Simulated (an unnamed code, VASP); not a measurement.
## TeW: VASP beside the unnamed code

```
W Te
1.0
     6.41330    0.00000    0.00000
     0.00000    5.96324    0.00000
     0.00000    0.00000    3.79479
W Te
4 4
Direct
  0.18900 0.00200 0.25000
  0.81100 0.99800 0.75000
  0.68900 0.49800 0.75000
  0.31100 0.50200 0.25000
  0.57200 0.23100 0.25000
  0.42800 0.76900 0.75000
  0.07200 0.26900 0.75000
  0.92800 0.73100 0.25000
```

Alike in both runs: task single point; functional r2SCAN; k mesh 5 × 6 × 9; occupations fermi-dirac, width 0.0647 eV; no spin polarisation; Hubbard terms W d U = 3.16 eV.

|  | VASP | unnamed code |
| --- | --- | --- |
| version | VASP 6.6.1 | unnamed code |
| potentials or method | VASP PAW PBE potentials, release 64 (W_sv, Te) | PAW plane waves |
| plane-wave cutoff (eV) | 520 | 500 |
| valence electrons in the cell | 80 | 120 |

|  | VASP | unnamed code | unnamed code less VASP |
| --- | --- | --- | --- |
| rms of the force components (eV/Å) | 3.415 | 3.499 | +0.0838 |

VASP's potentials were made for PBE, not for r2SCAN. The programs project onto different local orbitals, so the same U acts differently, and such runs can settle in different states. Atom by atom the forces differ by 0.205 eV/Å (rms over components). VASP's potentials hold 80 valence electrons a cell and the unnamed code's 120, so a difference there can come from the potentials and not from the codes. The unnamed code's warnings: filled band counts differ across k points.

Neither program's run includes spin-orbit coupling.
